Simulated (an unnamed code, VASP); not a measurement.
**Si26C27N in VASP and in the unnamed code**

```xyz
54
Lattice="0.0000 6.5370 6.5370 6.5370 0.0000 6.5370 6.5370 6.5370 0.0000" Properties=species:S:1:pos:R:3 pbc="T T T"
N     0.0000    0.0000    0.0014
Si    2.1611    2.1611   -0.0184
Si    4.3759    4.3759   -0.0184
Si    2.1611   -0.0207    2.1632
Si    4.3591    2.1779    2.1803
Si    6.5577    4.3759    2.1632
Si    4.3762   -0.0209    4.3783
Si    6.5579    2.1608    4.3783
Si    8.7171    4.3569    4.3592
Si   -0.0207    2.1611    2.1632
Si    2.1779    4.3591    2.1803
Si    4.3759    6.5577    2.1632
Si    2.1779    2.1779    4.3614
Si    4.3591    4.3591    4.3614
Si    6.5370    6.5370    4.3622
Si    4.3761    2.1609    6.5602
Si    6.5370    4.3601    6.5391
Si    8.7139    6.5370    6.5391
Si   -0.0209    4.3762    4.3783
Si    2.1608    6.5579    4.3783
Si    4.3569    8.7171    4.3592
Si    2.1609    4.3761    6.5602
Si    4.3601    6.5370    6.5391
Si    6.5370    8.7139    6.5391
Si    4.3570    4.3570    8.7192
Si    6.5370    6.5370    8.7159
Si    8.7170    8.7170    8.7192
C     1.0064    1.0064    1.0085
C     3.2685    3.2685    1.0920
C     5.5306    5.5306    1.0085
C     3.2687    1.0895    3.2707
C     5.4475    3.2683    3.2707
C     7.6278    5.4462    3.2747
C     5.5312    1.0058    5.5334
C     7.6277    3.2726    5.4484
C     9.8014    5.4463    5.4484
C     1.0895    3.2687    3.2707
C     3.2683    5.4475    3.2707
C     5.4462    7.6278    3.2747
C     3.2685    3.2685    5.4499
C     5.4477    5.4477    5.4498
C     7.6263    7.6263    5.4498
C     5.4463    3.2726    7.6298
C     7.6265    5.4475    7.6286
C     9.8014    7.6277    7.6298
C     1.0058    5.5312    5.5334
C     3.2726    7.6277    5.4484
C     5.4463    9.8014    5.4484
C     3.2726    5.4463    7.6298
C     5.4475    7.6265    7.6286
C     7.6277    9.8014    7.6298
C     5.4464    5.4464    9.8036
C     7.6276    7.6276    9.8036
C     9.8055    9.8055    9.8076
```

Alike in both runs: functional PBE; k mesh 3 × 3 × 3; occupations fermi-dirac, width 0.01 eV; collinear spin.

The unnamed code relaxed the structure, and its values are those at the end. VASP's run is a single point on that final structure, the one shown.

```csv
,VASP,unnamed code
version,VASP 6.6.1,unnamed code
potentials or method,"VASP PAW PBE potentials, release 64 (N, Si, C)","plane-wave PAW, scalar-relativistic"
plane-wave cutoff (eV),520,420
valence electrons in the cell,217,217
```

```csv
,VASP,unnamed code,unnamed code less VASP
pressure (GPa),0.1,0.1,+0.07
rms of the force components (eV/Å),0.004,0.003,-0.0013
net moment per atom (μB),0.00,0.00,0.000
```

The functional is the same, so the differences come from potentials, cutoffs and numerics. The unnamed code's warnings: seeded moment not kept, stress scf threshold loose.

Cost of the runs:

|  | VASP | unnamed code |
| --- | --- | --- |
| wall time | not given | 6.0 min |
| run on | 1 MPI rank | 4 threads |
| processor | AMD EPYC 7R13 (Zen 3) | Arm Neoverse V2 |
| GPUs | 1 NVIDIA H100 GPU | none |
| launch command | `mpirun -np 1 vasp_std > vasp.out` | `dft run input.yaml --threads 4 --pin off --max-ram 8192MiB --backend cpu --events-out ev --progress --plain --runs-dir out` |

Each run was timed once on a host shared with other jobs, which can slow it. The unnamed code's time covers its whole relaxation, of 7 steps. The unnamed code was a development build. These times show the scale of the cost.
